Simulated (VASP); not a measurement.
# GaSb (R3m) in VASP: a series of runs

Runs on GaSb. Level: PBEsol. Tasks: single point.

Program: VASP 6.6.1. These are calculated values, not measurements. Logs are shortened: lines on timing, memory, paths and dates and some standing lists are left out, and cuts for length are marked.

## (1) The cell of the first run

Symmetry: R3m, No. 160, trigonal system. Conventional cell: a = 4.330 Å, b = 4.330 Å, c = 10.479 Å, α = 90.00°, β = 90.00°, γ = 120.00°. Ga (site symmetry 3m) has 4 Sb at 2.63 to 2.64 Å within 3.5 Å. Within 3.5 Å of Sb (site symmetry 3m) lie 4 Ga at 2.63 to 2.64 Å.

## (2) Single point, PBEsol (strained cell)

Input file INCAR:

```
SYSTEM = GaSb
ALGO = Normal
EDIFF = 1E-6
ENCUT = 500
GGA = PS
GGA_COMPAT = .False.
ISIF = 2
ISMEAR = 0
LASPH = .True.
LCHARG = .True.
LELF = .True.
LREAL = .False.
LVHAR = .True.
LWAVE = .False.
NBANDS = 16
NELM = 120
PREC = Accurate
SIGMA = 0.1
```

Input file KPOINTS:

```
k-points
0
Gamma
  12 12 12
  0 0 0
```

Input file POSCAR:

```
GaSb
1.0
   -0.0245483135      3.0373878925      3.0373878925
    3.0373878925     -0.0245483135      3.0373878925
    3.0373878925      3.0373878925     -0.0245483135
Ga Sb
1 1
Direct
   -0.0006341370     -0.0006341370     -0.0006341370
    0.2506341370      0.2506341370      0.2506341370
```

Potentials or basis: VASP PAW PBE potentials, release 64 (Ga_d, Sb).

Command:

```sh
> cat potpaw_PBE.64/Ga_d/POTCAR potpaw_PBE.64/Sb/POTCAR > POTCAR
> mpirun -np 1 vasp_std > vasp.out
```

OUTCAR:

```text
SYSTEM = GaSb
   EDIFF = 1E-6
   ENCUT = 500
   GGA = PS
   ISIF = 2
   ISMEAR = 0
   LASPH = .True.
   LREAL = .False.
   NELM = 120
   PREC = Accurate

 ion  position               nearest neighbor table
   1  0.999  0.999  0.999-   2 2.63   2 2.64   2 2.64   2 2.64
   2  0.251  0.251  0.251-   1 2.63   1 2.64   1 2.64   1 2.64

  LATTYP: Found a trigonal (rhomboedric) cell.
 ALAT       =     4.2955852964
 COS(alpha) =     0.4919018870

  Lattice vectors:

 A1 = (  -0.0245483135,   3.0373878925,   3.0373878925)
 A2 = (   3.0373878925,  -0.0245483135,   3.0373878925)
 A3 = (   3.0373878925,   3.0373878925,  -0.0245483135)

Analysis of symmetry for initial positions (statically):
=====================================================================
 Subroutine PRICEL returns:
 Original cell was already a primitive cell.

 Routine SETGRP: Setting up the symmetry group for a
 trigonal (rhombohedral) supercell.

 Subroutine GETGRP returns: Found  6 space group operations
 (whereof  6 operations were pure point group operations)
 out of a pool of 12 trial point group operations.

The static configuration has the point symmetry C_3v.

Analysis of symmetry for dynamics (positions and initial velocities):
=====================================================================
 Subroutine PRICEL returns:
 Original cell was already a primitive cell.

 Routine SETGRP: Setting up the symmetry group for a
 trigonal (rhombohedral) supercell.

 Subroutine GETGRP returns: Found  6 space group operations
 (whereof  6 operations were pure point group operations)
 out of a pool of 12 trial point group operations.

The dynamic configuration has the point symmetry C_3v.

 Subroutine INISYM returns: Found  6 space group operations
 (whereof  6 operations are pure point group operations),
 and found     1 'primitive' translations

----------------------------------------------------------------------------------------

                                     Primitive cell

  volume of cell :      56.7236

  direct lattice vectors                    reciprocal lattice vectors
    -0.024548313  3.037387892  3.037387892    -0.162632810  0.163957926  0.163957926
     3.037387892 -0.024548313  3.037387892     0.163957926 -0.162632810  0.163957926
     3.037387892  3.037387892 -0.024548313     0.163957926  0.163957926 -0.162632810

  length of vectors
     4.295585296  4.295585296  4.295585296     0.283220469  0.283220469  0.283220469

[... 79 lines left out ...]
   NELM   =    120;   NELMIN=  2; NELMDL= -5     # of ELM steps
   EDIFF  = 0.1E-05   stopping-criterion for ELM
   LREAL  =      F    real-space projection
   EDIFFG = 0.1E-04   stopping-criterion for IOM
   NSW    =      0    number of steps for IOM
   IBRION =     -1    ionic relax: 0-MD 1-quasi-New 2-CG
   NFREE  =      0    steps in history (QN), initial steepest desc. (CG)
   ISIF   =      2    stress and relaxation
   ISYM   =      2    0-nonsym 1-usesym 2-fastsym
   POTIM  = 0.5000    time-step for ionic-motion
   TEBEG  =    0.0;   TEEND  =   0.0 temperature during run
   PSTRESS=    0.0 pullay stress
   NELECT =      18.0000    total number of electrons
   NUPDOWN=      -1.0000    fix difference up-down
   EMIN   =  10.00;   EMAX   =-10.00  energy-range for DOS
   EFERMI =   0.00;   METHOD = LEGACY
   ISMEAR =     0;   SIGMA  =   0.10  broadening in eV -4-tet -1-fermi 0-gaus
   EFERMI_NEDOS =   21; number of points for ismear=-14 and -15
   IALGO  =     38    algorithm
   IMIX   =      4    mixing-type and parameters
     AMIX     =   0.40;   BMIX     =  1.00
     AMIX_MAG =   1.60;   BMIX_MAG =  1.00
  volume/ion in A,a.u.               =      28.36       191.39
  Fermi-wavevector in a.u.,A,eV,Ry     =   1.116634  2.110133 16.964729  1.246872
  Thomas-Fermi vector in A             =   2.253250
   LORBIT       =      0    0 simple, 1 ext, 2 COOP (PROOUT), +10 PAW based schemes
   GGA     = PS    functional components
   LHFCALC =     F    Hartree Fock is set to
   AEXX    =    0.0000 exact exchange contribution
   IVDW    =     0    specifies the selected vdW correction
   LEPSILON=     F    determine dielectric tensor
   LRPA    =     F    only Hartree local field effects (RPA)
 non-spin polarized calculation
 Gauss-broadening in eV      SIGMA  =   0.10
  energy-cutoff  :      500.00
  volume of cell :       56.72
 maximum number of plane-waves:      1454
   NGX = 15   NGY = 15   NGZ = 15

 number of electron      17.9999987 magnetization

 Free energy of the ion-electron system (eV)
  ---------------------------------------------------
  ext. energy  EPLUGINS =         0.00000000
  ---------------------------------------------------
  free energy    TOTEN  =        -8.15311824 eV

  energy without entropy =       -8.15301504  energy(sigma->0) =       -8.15306664

 E-fermi :   4.9060     XC(G=0):  -9.3073

 val. band max:        4.8480932009   @ k =   0.0000   0.0000   0.0000
 cond. band min:       4.9181625073   @ k =   0.0000   0.0000   0.0000
 fundamental gap:      0.0700693064
 Fermi energy:         4.9060401364

 k-point     1 :       0.0000    0.0000    0.0000
  band No.  band energies     occupation
      1     -10.1903      2.00000
      2     -10.1903      2.00000
      3     -10.1901      2.00000
      4     -10.1384      2.00000
      5     -10.1384      2.00000
      6      -6.7438      2.00000
[... 433 lines left out ...]
      3     -10.1757      2.00000
      4     -10.1404      2.00000
      5     -10.1384      2.00000
      6      -4.9096      2.00000
[... 8 lines left out ...]
     15      13.5346      0.00000
     16      13.8915      0.00000

 [... further k-points ...]

------------------------ aborting loop because EDIFF is reached ----------------------------------------

  FORCE on cell =-STRESS in cart. coord.  units (eV):
  Direction    XX          YY          ZZ          XY          YZ          ZX
  --------------------------------------------------------------------------------------
  -------------------------------------------------------------------------------------
  Total        0.1427934      0.1427934      0.1427934      0.1105088      0.1105088      0.1105088
  in kB        4.0332469      4.0332469      4.0332469      3.1213558      3.1213558      3.1213558
  external PRESSURE =       4.0332469 kB  Pullay stress =       0.0000000 kB

 VOLUME and BASIS-vectors are now :
 -----------------------------------------------------------------------------
  energy-cutoff  :      500.00
  volume of cell :       56.72
      direct lattice vectors                 reciprocal lattice vectors
    -0.024548313  3.037387892  3.037387892    -0.162632810  0.163957926  0.163957926
     3.037387892 -0.024548313  3.037387892     0.163957926 -0.162632810  0.163957926
     3.037387892  3.037387892 -0.024548313     0.163957926  0.163957926 -0.162632810

 POSITION                                       TOTAL-FORCE (eV/Angst)
 -----------------------------------------------------------------------------------
      6.04639      6.04639      6.04639         0.001606      0.001606      0.001606
      1.51639      1.51639      1.51639        -0.001606     -0.001606     -0.001606
 -----------------------------------------------------------------------------------
    total drift:                               -0.000701     -0.000701     -0.000701

  FREE ENERGIE OF THE ION-ELECTRON SYSTEM (eV)
  ---------------------------------------------------
  free  energy   TOTEN  =        -8.1531182424 eV

  energy  without entropy=       -8.1530150444  energy(sigma->0) =       -8.15306664
```

OSZICAR:

```text
N       E                     dE             d eps       ncg     rms          rms(c)
DAV:   1     0.800686714929E+02    0.80069E+02   -0.84268E+03  6176   0.135E+03
DAV:   2    -0.193693201879E+01   -0.82006E+02   -0.79054E+02  7144   0.292E+02
DAV:   3    -0.814099950310E+01   -0.62041E+01   -0.61888E+01  7160   0.640E+01
DAV:   4    -0.825203619366E+01   -0.11104E+00   -0.11102E+00  7720   0.956E+00
DAV:   5    -0.825467698083E+01   -0.26408E-02   -0.26407E-02  7648   0.130E+00    0.316E+00
DAV:   6    -0.817934951379E+01    0.75327E-01   -0.84252E-02  8392   0.494E+00    0.185E+00
DAV:   7    -0.815279402923E+01    0.26555E-01   -0.43403E-02  7624   0.187E+00    0.366E-01
DAV:   8    -0.815283793570E+01   -0.43906E-04   -0.48483E-03  7984   0.822E-01    0.104E-01
DAV:   9    -0.815311784849E+01   -0.27991E-03   -0.45973E-04  6888   0.166E-01    0.393E-02
DAV:  10    -0.815310925506E+01    0.85934E-05   -0.19948E-05  8000   0.380E-02    0.118E-02
DAV:  11    -0.815311817580E+01   -0.89207E-05   -0.12309E-05  7048   0.243E-02    0.466E-03
DAV:  12    -0.815311824244E+01   -0.66633E-07   -0.45278E-07  6528   0.672E-03
   1 F= -.81531182E+01 E0= -.81530666E+01  d E =-.103198E-03
```

It took 80 s on 1 thread of Intel Xeon (Emerald Rapids), shared host; peak memory 0.3 GiB.

What came out:

| Property | Result |
| --- | --- |
| Free energy | -8.1531 eV |
| Pressure | 0.4 GPa |
| Band gap on the k mesh | 0.07 eV |

Forces on the atoms (eV/Å):
```
Ga   0.002  0.002  0.002
Sb  -0.002 -0.002 -0.002
```

Stress tensor (GPa, compression positive):
```
0.40 0.31 0.31
0.31 0.40 0.31
0.31 0.31 0.40
```

Caveat: the cell differs from its parent crystal (strained cell); semilocal functionals underestimate gaps, and a narrow one can read as zero; the PAW data sets were made with another functional, which shifts forces and pressure a little; spin-orbit coupling is left out, which moves the levels of the heavy elements. A k mesh can miss the band edges.

## (3) Single point, PBEsol (strained cell)

Input file INCAR:

```
PREC     = Accurate       # precision mode
ENCUT    = 500            # plane-wave cutoff, eV
EDIFF    = 1E-6           # SCF threshold, eV
ISMEAR   = 0              # smearing method
SIGMA    = 0.1            # smearing width, eV
LREAL    = F              # projectors in reciprocal space
LASPH    = T              # aspherical terms in the spheres
NELM     = 120            # most SCF steps
ALGO     = Normal         # electronic algorithm
ISIF     = 2              # what is computed and relaxed
LWAVE    = F              # write WAVECAR
LCHARG   = F              # write CHGCAR
GGA      = PS             # functional
NBANDS   = 16             # bands
GGA_COMPAT= F
```

Input file KPOINTS:

```
Automatic mesh
0
Gamma
  12 12 12
```

Input file POSCAR:

```
GaSb
1.0
   -0.0254639203      3.0378456959      3.0378456959
    3.0378456959     -0.0254639203      3.0378456959
    3.0378456959      3.0378456959     -0.0254639203
Ga Sb
1 1
Direct
   -0.0006341370     -0.0006341370     -0.0006341370
    0.2506341370      0.2506341370      0.2506341370
```

Potentials or basis: VASP PAW PBE potentials, release 64 (Ga_d, Sb).

Command:

```sh
> cat potpaw_PBE.64/Ga_d/POTCAR potpaw_PBE.64/Sb/POTCAR > POTCAR
> mpirun -np 1 vasp_std > vasp.out
```

Run time: 75 s. Hardware: 1 thread of Intel Xeon (Emerald Rapids), shared host; peak memory 0.3 GiB.

Results (log left out):

```yaml
Free_energy: -8.1531 eV
Pressure: 0.4 GPa
Band_gap_on_the_k_mesh: 0.07 eV
```

Stress tensor (GPa, compression positive):
```
0.36 0.33 0.33
0.33 0.36 0.33
0.33 0.33 0.36
```

Levels at points of the mesh, in eV from the valence-band top:
```csv
k point,band 5,band 6,band 7,band 8,band 9,band 10,band 11,band 12,band 13,band 14
"(0.00, 0.00, 0.00)",-14.98,-11.58,-0.05,-0.05,0.00,0.07,2.70,2.70,2.81,5.62
"(0.50, 0.00, 0.00)",-14.98,-9.94,-6.46,-1.20,-1.14,0.38,3.70,3.74,6.32,9.23
"(0.50, 0.50, 0.00)",-14.98,-9.09,-6.89,-2.68,-2.59,0.80,1.14,8.67,8.72,10.03
"(0.50, 0.50, 0.50)",-14.98,-9.88,-6.44,-1.25,-1.25,0.23,3.65,3.65,6.23,9.35
```

Caveat: the cell differs from its parent crystal (strained cell); semilocal functionals underestimate gaps, and a narrow one can read as zero; the PAW data sets were made with another functional, which shifts forces and pressure a little; spin-orbit coupling is left out, which moves the levels of the heavy elements. A k mesh can miss the band edges.
